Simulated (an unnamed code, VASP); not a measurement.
## Sr in VASP and in the unnamed code

Contents of INCAR:

```
ALGO = Fast
EDIFF = 1E-6
ENCUT = 520
GGA = PS
ISIF = 2
ISMEAR = 0
LASPH = True
LCHARG = False
LREAL = False
LWAVE = False
NBANDS = 17
NELM = 60
PREC = Accurate
SIGMA = 0.15
```

KPOINTS

```
k-points
0
Gamma
  12 12 8
```

File POSCAR:

```
Sr
1.0
    3.8382107963      0.0000000000      0.0000000000
   -1.9191053982      3.8565235979      0.0000000000
    0.0000000000      0.0000000000      7.0387962796
Sr
2
Direct
    0.3333333333      0.6666666667      0.2500000000
    0.6666666667      0.3333333333      0.7500000000
```

Input for the unnamed code:

```yaml
crystal:
  lattice:
    - [3.8382107963, 0.0, 0.0]
    - [-1.9191053982, 3.8565235979, 0.0]
    - [0.0, 0.0, 7.0387962796]
  atoms:
    - { symbol: Sr, position: [0.3333333333, 0.6666666667, 0.25] }
    - { symbol: Sr, position: [0.6666666667, 0.3333333333, 0.75] }
basis:
  ecutwfc: 420
kpoints:
  mp_grid: { grid: [12, 12, 8] }
hamiltonian:
  xc: pbesol
  pseudopotentials: { kind: paw }
scf:
  occupations: { method: gaussian, width: 0.15 }
output:
  forces: true
  stress: true
  eigenvalues: true
```

Change from the starting cell: strain +e along x and -e along y -0.0733, strain +e along z and -e/2 along x and y +0.0233.

Alike in both runs: task single point; functional PBEsol; k mesh 12 × 12 × 8; occupations gaussian, width 0.15 eV; no spin polarisation.

```csv
,VASP,unnamed code
version,VASP 6.6.1,unnamed code
potentials or method,"VASP PAW PBE potentials, release 64 (Sr_sv)","scalar-relativistic, plane waves, PAW"
plane-wave cutoff (eV),520,420
valence electrons in the cell,20,20
```

```tsv
	VASP	unnamed code	unnamed code less VASP
gap on the k mesh at the Fermi level (eV)	none	none	-
pressure (GPa)	0.2	0.2	-0.01
traceless stress, the component that is largest in VASP (GPa)	2.39	2.38	-0.004
rms of the force components (eV/Å)	0.069	0.069	-0.0002
```

VASP's potentials were made for PBE, not for PBEsol. Atom by atom the forces differ by 0.000 eV/Å (rms over components). A gap of «none» marks a metal or a gap that the smearing closes. With one functional, cell and mesh, what is left measures potentials, basis and numerics.

Run times:

- unnamed code: 26 s of wall time on 1 thread of an Arm Neoverse N1, started by `dft run input.yaml --threads 1 --pin off --max-ram 2048MiB --backend cpu --events-out ev --progress --plain --runs-dir out`.

Each run was timed once on a shared host, so it is rough. A run may also have computed things that aren't shown. The unnamed code was a development build.
